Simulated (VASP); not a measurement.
Wanted: the native input for a VASP 6.6.1 run.

* Task: single point
* Functional: PBE
* Dispersion: D3(BJ)
* Potentials or basis: VASP PAW PBE potentials, release 64 (Si, Ge_d)
* Cutoff: 410 eV
* k mesh: 9 × 9 × 1
* Occupations: gaussian, width 0.1 eV
* Spin: no spin polarisation
* Dipole correction: yes
* Further INCAR settings: ALGO = Normal; EDIFF = 1e-06; NBANDS = 26; NELMDL = -8

The structure of SiGe lies in POSCAR:

```
SiGe
1.0
    3.9205605378      0.0000000000      0.0000000000
   -1.9602802689      3.3953050228      0.0000000000
    0.0000000000      0.0000000000     18.6764415326
Si Ge
2 2
Direct
    0.3333333333      0.6666666667      0.2724405909
    0.0000000000      1.0000000000      0.5341725036
    0.6666666667      0.3333333333      0.2409452567
    0.3333333333      0.6666666667      0.5026771695
```

These files were run (other wordings do the same):

INCAR

```
ALGO = Normal
DIPOL = 0.5 0.5 0.388
EDIFF = 1E-6
ENCUT = 410
GGA = PE
GGA_COMPAT = F
IDIPOL = 3
ISIF = 2
ISMEAR = 0
IVDW = 12
LASPH = T
LCHARG = F
LDIPOL = T
LREAL = F
LWAVE = F
NBANDS = 26
NELM = 120
NELMDL = -8
PREC = Accurate
SIGMA = 0.1
```

KPOINTS

```
k-points
0
Gamma
  9 9 1
```

Potentials or basis: VASP PAW PBE potentials, release 64 (Si, Ge_d).

Launch:

```sh
$ cat potpaw_PBE.64/Si/POTCAR potpaw_PBE.64/Ge_d/POTCAR > POTCAR
$ mpirun -np 1 vasp_std > vasp.out
```

Results of the run:

* Largest force: 0.150 eV/Å
* Band gap on the k mesh: 0.02 eV
* Dispersion energy per atom: -0.209 eV

Wall time 81 s on 1 thread of Intel(R) Xeon(R) Platinum 8488C (Sapphire Rapids), on a shared host, peak memory 0.32 GiB.
